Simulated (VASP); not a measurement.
Here is a VASP 6.6.1 calculation.

File POSCAR:

```
VAu
1.0
    1.4104010158      0.8142954061      4.6110877943
   -1.4104010158      0.8142954061      4.6110877943
    0.0000000000     -1.6285908123      4.6110877943
V Au
1 1
Direct
    0.5000000000      0.5000000000      0.5000000000
    0.0000000000      0.0000000000      0.0000000000
```

INCAR.step1

```
SYSTEM = VAu
PREC = Accurate ; ENCUT = 400
EDIFF = 1E-6 ; ISMEAR = -1
SIGMA = 0.05 ; LREAL = .FALSE.
LASPH = .TRUE. ; NELM = 200
ALGO = Normal ; ISIF = 2
LWAVE = .FALSE. ; LCHARG = .TRUE.
ISPIN = 2 ; MAGMOM = 2 0
LMAXMIX = 4 ; GGA = PS
NBANDS = 23 ; GGA_COMPAT = .FALSE.
NEDOS = 2001 ; LORBIT = 11
```

The input KPOINTS.step1:

```
regular mesh
0
G
  14 14 14
  0 0 0
```

Contents of INCAR.step2:

```
SYSTEM = VAu
PREC = Accurate ; ENCUT = 400
EDIFF = 1E-6 ; ISMEAR = -5
SIGMA = 0.05 ; LREAL = .FALSE.
LASPH = .TRUE. ; NELM = 200
ALGO = Normal ; ISIF = 2
LWAVE = .FALSE. ; LCHARG = .FALSE.
ISPIN = 2 ; MAGMOM = 2 0
LORBIT = 10 ; LMAXMIX = 4
GGA = PS ; NBANDS = 23
NEDOS = 1001 ; ICHARG = 11
GGA_COMPAT = .FALSE.
```

File KPOINTS.step2:

```
regular mesh
0
G
  21 21 21
  0 0 0
```

Potentials or basis: VASP PAW PBE potentials, release 64 (V_sv, Au).

Run with:

```console
$ cat potpaw_PBE.64/V_sv/POTCAR potpaw_PBE.64/Au/POTCAR > POTCAR
$ cp INCAR.step1 INCAR
$ cp KPOINTS.step1 KPOINTS
$ mpirun -np 1 vasp_std > vasp.out
$ cp INCAR.step2 INCAR
$ cp KPOINTS.step2 KPOINTS
$ mpirun -np 1 vasp_std > vasp.out
```

(1) Predict the net moment.

Results:

(1) 0.00 μB per cell.

Caveat: the moments typed at the start vanished in this run.

A run of the VASP calculation behind this (2 atoms in its input) needed 6.6 min of wall time on one MPI rank of Intel Xeon 6975P-C (Granite Rapids). The host was shared with other jobs.
